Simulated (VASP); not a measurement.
# CdS in VASP: single point with PBE+D3(BJ)

Aim: the single point of CdS with PBE+D3(BJ).

Everything below comes from runs of VASP 6.6.1. Logs are shortened: lines on timing, memory, paths and dates and some standing lists are left out, and cuts for length are marked.

**1. The cell of the first run**

The cell holds a slab with vacuum, 2 atoms: a = 4.062 Å, b = 4.062 Å, c = 28.000 Å, α = 90.00°, β = 90.00°, γ = 120.00°.

**2. Single point, PBE+D3(BJ) (biaxial strain -0.040, then relaxed in part)**

File INCAR:

```
SYSTEM = CdS
PREC = Accurate ; ENCUT = 400
EDIFF = 1E-6 ; ISMEAR = 0
SIGMA = 0.02 ; LREAL = .False.
LASPH = .True. ; NELM = 120
ALGO = Normal ; ISIF = 2
LWAVE = .False. ; LCHARG = .True.
LDIPOL = .True. ; IDIPOL = 3
DIPOL = 0.5 0.5 0.500 ; GGA = PE
IVDW = 12 ; LELF = .True.
LVHAR = .True. ; LVACPOTAV = .True.
NBANDS = 16 ; GGA_COMPAT = .False.
NELMDL = -8
```

File KPOINTS:

```
regular mesh
0
Gamma
  9 9 1
  0 0 0
```

File POSCAR:

```
CdS
1.0
    4.0616332486      0.0000000000      0.0000000000
   -2.0308166243      3.5174775741      0.0000000000
    0.0000000000      0.0000000000     28.0000000000
Cd S
1 1
Direct
    0.3333333333      0.6666666667      0.5077378237
    0.6666666667      0.3333333333      0.4922621763
```

Potentials or basis: VASP PAW PBE potentials, release 64 (Cd, S).

Run with:

```console
> cat potpaw_PBE.64/Cd/POTCAR potpaw_PBE.64/S/POTCAR > POTCAR
> mpirun -np 1 vasp_std > vasp.out
```

OUTCAR:

```text
SYSTEM = CdS
   PREC = Accurate
   ENCUT = 400
   EDIFF = 1E-6
   ISMEAR = 0
   LREAL = .False.
   LASPH = .True.
   NELM = 120
   ISIF = 2
   GGA = PE
   IVDW = 12
   NELMDL = -8
 IVDW          = 12

 ion  position               nearest neighbor table
   1  0.333  0.667  0.508-   2 2.38   2 2.38   2 2.38
   2  0.667  0.333  0.492-   1 2.38   1 2.38   1 2.38

  LATTYP: Found a hexagonal cell.
 ALAT       =     4.0616332486
 C/A-ratio  =     6.8937785088

  Lattice vectors:

 A1 = (   4.0616332486,   0.0000000000,   0.0000000000)
 A2 = (  -2.0308166243,   3.5174775741,   0.0000000000)
 A3 = (   0.0000000000,   0.0000000000,  28.0000000000)

Analysis of symmetry for initial positions (statically):
=====================================================================
 Subroutine PRICEL returns:
 Original cell was already a primitive cell.

 Routine SETGRP: Setting up the symmetry group for a
 hexagonal supercell.

 Subroutine GETGRP returns: Found  6 space group operations
 (whereof  6 operations were pure point group operations)
 out of a pool of 24 trial point group operations.

The static configuration has the point symmetry C_3v.

Analysis of symmetry for dynamics (positions and initial velocities):
=====================================================================
 Subroutine PRICEL returns:
 Original cell was already a primitive cell.

 Routine SETGRP: Setting up the symmetry group for a
 hexagonal supercell.

 Subroutine GETGRP returns: Found  6 space group operations
 (whereof  6 operations were pure point group operations)
 out of a pool of 24 trial point group operations.

The dynamic configuration has the point symmetry C_3v.

 Subroutine INISYM returns: Found  6 space group operations
 (whereof  6 operations are pure point group operations),
 and found     1 'primitive' translations

----------------------------------------------------------------------------------------

                                     Primitive cell

  volume of cell :     400.0277

  direct lattice vectors                    reciprocal lattice vectors
     4.061633249  0.000000000  0.000000000     0.246206375  0.142147317  0.000000000
    -2.030816624  3.517477574  0.000000000     0.000000000  0.284294634  0.000000000
     0.000000000  0.000000000 28.000000000     0.000000000  0.000000000  0.035714286

  length of vectors
[... 71 lines left out ...]
   EDIFFG = 0.1E-04   stopping-criterion for IOM
   NSW    =      0    number of steps for IOM
   IBRION =     -1    ionic relax: 0-MD 1-quasi-New 2-CG
   NFREE  =      0    steps in history (QN), initial steepest desc. (CG)
   ISIF   =      2    stress and relaxation
   ISYM   =      2    0-nonsym 1-usesym 2-fastsym
   POTIM  = 0.5000    time-step for ionic-motion
   TEBEG  =    0.0;   TEEND  =   0.0 temperature during run
   PSTRESS=    0.0 pullay stress
   NELECT =      18.0000    total number of electrons
   NUPDOWN=      -1.0000    fix difference up-down
   EMIN   =  10.00;   EMAX   =-10.00  energy-range for DOS
   EFERMI =   0.00;   METHOD = LEGACY
   ISMEAR =     0;   SIGMA  =   0.02  broadening in eV -4-tet -1-fermi 0-gaus
   EFERMI_NEDOS =   21; number of points for ismear=-14 and -15
   IALGO  =     38    algorithm
   IMIX   =      4    mixing-type and parameters
     AMIX     =   0.40;   BMIX     =  1.00
     AMIX_MAG =   1.60;   BMIX_MAG =  1.00
  volume/ion in A,a.u.               =     200.01      1349.76
  Fermi-wavevector in a.u.,A,eV,Ry     =   0.582285  1.100359  4.613135  0.339056
  Thomas-Fermi vector in A             =   1.627128
   LORBIT       =      0    0 simple, 1 ext, 2 COOP (PROOUT), +10 PAW based schemes
   GGA     = PE    functional components
   LHFCALC =     F    Hartree Fock is set to
   AEXX    =    0.0000 exact exchange contribution
   IVDW    =    12    specifies the selected vdW correction
   LEPSILON=     F    determine dielectric tensor
   LRPA    =     F    only Hartree local field effects (RPA)
 non-spin polarized calculation
 Gauss-broadening in eV      SIGMA  =   0.02
  energy-cutoff  :      400.00
  volume of cell :      400.03
 maximum number of plane-waves:      7331
 NGX is ok and might be reduce to    28
   NGX = 13   NGY = 13   NGZ = 91

 dipolmoment           0.000000      0.000000      0.000001 electrons x Angstroem

 number of electron      17.9999992 magnetization

 dipolmoment           0.000000      0.000000     -0.102298 electrons x Angstroem

 Free energy of the ion-electron system (eV)
  ---------------------------------------------------
  ext. energy  EPLUGINS =         0.00000000
  ---------------------------------------------------
  free energy    TOTEN  =        -5.49788866 eV

  energy without entropy =       -5.49788866  energy(sigma->0) =       -5.49788866

 E-fermi :  -4.4026     XC(G=0):  -1.5327

 val. band max:       -4.5379158572   @ k =   0.0000   0.0000   0.0000
 cond. band min:      -2.6306039110   @ k =   0.0000   0.0000   0.0000
 fundamental gap:      1.9073119463
 Fermi energy:        -4.4025802696

 k-point     1 :       0.0000    0.0000    0.0000
  band No.  band energies     occupation
      1     -16.8018      2.00000
      2     -12.6149      2.00000
      3     -12.6149      2.00000
      4     -11.9613      2.00000
      5     -11.9613      2.00000
      6     -11.7955      2.00000
[... 205 lines left out ...]
      3     -12.2072      2.00000
      4     -12.0826      2.00000
      5     -12.0123      2.00000
      6     -11.2273      2.00000
[... 8 lines left out ...]
     15       4.0389      0.00000
     16       4.2689      0.00000

------------------------ aborting loop because EDIFF is reached ----------------------------------------

 Edisp (eV)   -0.28789

 E8    (eV) :    -0.1262

  FORCE on cell =-STRESS in cart. coord.  units (eV):
  Direction    XX          YY          ZZ          XY          YZ          ZX
  --------------------------------------------------------------------------------------
  -------------------------------------------------------------------------------------
  Total       2.45020     2.45020    -0.11619     0.00000     0.00000    -0.00000
  in kB       9.81347     9.81347    -0.46537     0.00000     0.00000    -0.00000
  external pressure =        6.39 kB  Pullay stress =        0.00 kB

 VOLUME and BASIS-vectors are now :
 -----------------------------------------------------------------------------
  energy-cutoff  :      400.00
  volume of cell :      400.03
      direct lattice vectors                 reciprocal lattice vectors
     4.061633249  0.000000000  0.000000000     0.246206375  0.142147317  0.000000000
    -2.030816624  3.517477574  0.000000000     0.000000000  0.284294634  0.000000000
     0.000000000  0.000000000 28.000000000     0.000000000  0.000000000  0.035714286

 POSITION                                       TOTAL-FORCE (eV/Angst)
 -----------------------------------------------------------------------------------
     -0.00000      2.34499     14.21666        -0.000000     -0.000000      0.037568
      2.03082      1.17249     13.78334         0.000000      0.000000     -0.037568
 -----------------------------------------------------------------------------------
    total drift:                               -0.000001      0.000000     -0.000167

  FREE ENERGIE OF THE ION-ELECTRON SYSTEM (eV)
  ---------------------------------------------------
  free  energy   TOTEN  =        -5.7857810246 eV

  energy  without entropy=       -5.7857810246  energy(sigma->0) =       -5.78578102

 vacuum level on the upper side and lower side of the slab         0.171         1.467
```

stdout:

```text
POSCAR found type information on POSCAR CdS
 POSCAR found :  2 types and       2 ions
 scaLAPACK will be used
 LDA part: xc-table for (Slater+PW92), standard interpolation
 POSCAR, INCAR and KPOINTS ok, starting setup
 FFT: planning ... GRIDC
 FFT: planning ... GRID_SOFT
 FFT: planning ... GRID
 WAVECAR not read
 entering main loop
 -----------------------------------------------------------------------------
|                                                                             |
|           W    W    AA    RRRRR   N    N  II  N    N   GGGG   !!!           |
|           W    W   A  A   R    R  NN   N  II  NN   N  G    G  !!!           |
|           W    W  A    A  R    R  N N  N  II  N N  N  G       !!!           |
|           W WW W  AAAAAA  RRRRR   N  N N  II  N  N N  G  GGG   !            |
|           WW  WW  A    A  R   R   N   NN  II  N   NN  G    G                |
|           W    W  A    A  R    R  N    N  II  N    N   GGGG   !!!           |
|                                                                             |
|     Did not find any points to average over, which means that no vacuum     |
|     field-free region was found. Please increase the size of  your cell     |
|     in the dimension of the dipole correction to obtain accurate            |
|     workfunction values.                                                    |
|                                                                             |
 -----------------------------------------------------------------------------
```

Wall time 2.6 min (1 thread of Intel Xeon (Emerald Rapids), shared host); peak memory 0.4 GiB.

Results:

```yaml
Free_energy: -5.7858 eV
Largest_force: 0.038 eV/Å
Band_gap_on_the_k_mesh: 1.91 eV
Dispersion_energy_per_atom: -0.144 eV
```

Forces on the atoms (eV/Å):
```
Cd   0.000  0.000  0.038
S    0.000  0.000 -0.038
```

Levels at points of the mesh, in eV from the valence-band top:
| k point | band 5 | band 6 | band 7 | band 8 | band 9 | band 10 | band 11 | band 12 | band 13 | band 14 |
| --- | --- | --- | --- | --- | --- | --- | --- | --- | --- | --- |
| (0.00, 0.00, 0.00) | -7.42 | -7.26 | -1.92 | 0.00 | 0.00 | 1.91 | 4.18 | 4.91 | 5.56 | 5.63 |

Caveat: the cell differs from its parent crystal (biaxial strain -0.040, then relaxed in part).
